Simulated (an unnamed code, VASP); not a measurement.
One calculation of Al2Cu, two programs

```
Al Cu
1.0
     4.04226    0.00000    0.00000
     0.00000    4.04226    0.00000
     0.00000    0.00000    2.82138
Al Cu
2 1
Direct
  0.50000 0.00000 0.50000
  0.00000 0.50000 0.50000
  0.00000 0.00000 0.00000
```

Alike in both runs: task single point; functional LDA; k mesh 10 × 10 × 14; occupations gaussian, width 0.15 eV; no spin polarisation.

```csv
,VASP,unnamed code
version,VASP 6.6.1,unnamed code
potentials or method,"VASP PAW LDA potentials, release 64 (Al, Cu)","scalar-relativistic, plane waves, PAW"
plane-wave cutoff (eV),520,520
valence electrons in the cell,17,25
```

```csv
,VASP,unnamed code,unnamed code less VASP
gap on the k mesh at the Fermi level (eV),none,none,-
pressure (GPa),0.3,0.0,-0.26
```

The unnamed code warns that its potentials were made for another functional, while VASP's fit it. LDA's correlation is that of Perdew and Zunger in VASP and of Perdew and Wang (1992) in the unnamed code. A gap of «none» marks a metal or a gap that the smearing closes. VASP's potentials hold 17 valence electrons a cell and the unnamed code's 25, so a difference there can come from the potentials and not from the codes.

How long it took:

|  | VASP | unnamed code |
| --- | --- | --- |
| wall time | not given | 10 s |
| run on | 1 core | 2 threads |
| processor | Intel Xeon 6975P-C (Granite Rapids) | Arm Neoverse N1 |
| launch command | `mpirun -np 1 vasp_std > vasp.out` | `dft run input.yaml --threads 2 --pin off --max-ram 4096MiB --backend cpu --events-out ev --progress --plain --runs-dir out` |

Each time is that of a single run on a shared host, so it is rough. A run may also have computed things that aren't shown. The unnamed code was a development build. These times show the scale of the cost.
